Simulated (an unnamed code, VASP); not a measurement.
One calculation of AgBr, two programs

File INCAR:

```
SYSTEM = AgBr
ALGO = Normal
EDIFF = 1E-6
ENCUT = 500
GGA = PE
GGA_COMPAT = .False.
ISIF = 2
ISMEAR = -1
LASPH = .True.
LCHARG = .False.
LREAL = .False.
LWAVE = .False.
NBANDS = 16
NELM = 120
PREC = Accurate
SIGMA = 0.03
```

File KPOINTS:

```
k-points
0
Gamma
  7 7 7
  0 0 0
```

POSCAR

```
AgBr
1.0
    0.0000000000      2.8271344891      2.8271344891
    2.8271344891      0.0000000000      2.8271344891
    2.8271344891      2.8271344891      0.0000000000
Ag Br
1 1
Direct
    0.5000000000      0.5000000000      0.5000000000
    0.0000000000      0.0000000000      0.0000000000
```

Input for the unnamed code:

```yaml
crystal:
  lattice:
    - [0.0, 2.8271344891, 2.8271344891]
    - [2.8271344891, 0.0, 2.8271344891]
    - [2.8271344891, 2.8271344891, 0.0]
  atoms:
    - { symbol: Ag, position: [0.5, 0.5, 0.5] }
    - { symbol: Br, position: [0.0, 0.0, 0.0] }
kpoints:
  mp_grid: { grid: [7, 7, 7] }
  band_path:
    path:
      - [0.0, 0.0, 0.0]
      - [0.5, 0.0, 0.5]
      - [0.625, 0.25, 0.625]
      - [0.375, 0.375, 0.75]
      - [0.0, 0.0, 0.0]
      - [0.5, 0.5, 0.5]
      - [0.5, 0.25, 0.75]
      - [0.5, 0.0, 0.5]
    npoints: 5
scf:
  occupations: { method: fermi_dirac, width: 0.03 }
hamiltonian:
  xc: pbe
  pseudopotentials: { kind: all_electron, lapw: { basis_error: 0.0005 } }
output:
  forces: true
  stress: true
  eigenvalues: true
```

Change from the starting cell: volume scaled by 0.94.

Alike in both runs: task single point; functional PBE; k mesh 7 × 7 × 7; occupations fermi-dirac, width 0.03 eV; no spin polarisation.

|  | VASP | unnamed code |
| --- | --- | --- |
| version | VASP 6.6.1 | unnamed code |
| potentials or method | VASP PAW PBE potentials, release 64 (Ag, Br), cutoff 500 eV | all-electron LAPW, scalar-relativistic |

|  | VASP | unnamed code | unnamed code less VASP |
| --- | --- | --- | --- |
| pressure (GPa) | 4.9 | 4.9 | +0.04 |

The unnamed code ran all-electron here, and VASP with PAW potentials.

How long it took:

- unnamed code: 5.1 s of wall time on 1 thread of an Intel Xeon 6975P-C (Granite Rapids), started by `dft run input.yaml --threads 1 --pin off --max-ram 3072MiB --backend cpu --events-out ev --progress --plain --runs-dir out`.

Each time is that of a single run on a host shared with other jobs, which can slow it. A time includes anything else that the run computed. The unnamed code was a development build. These times show the scale of the cost.
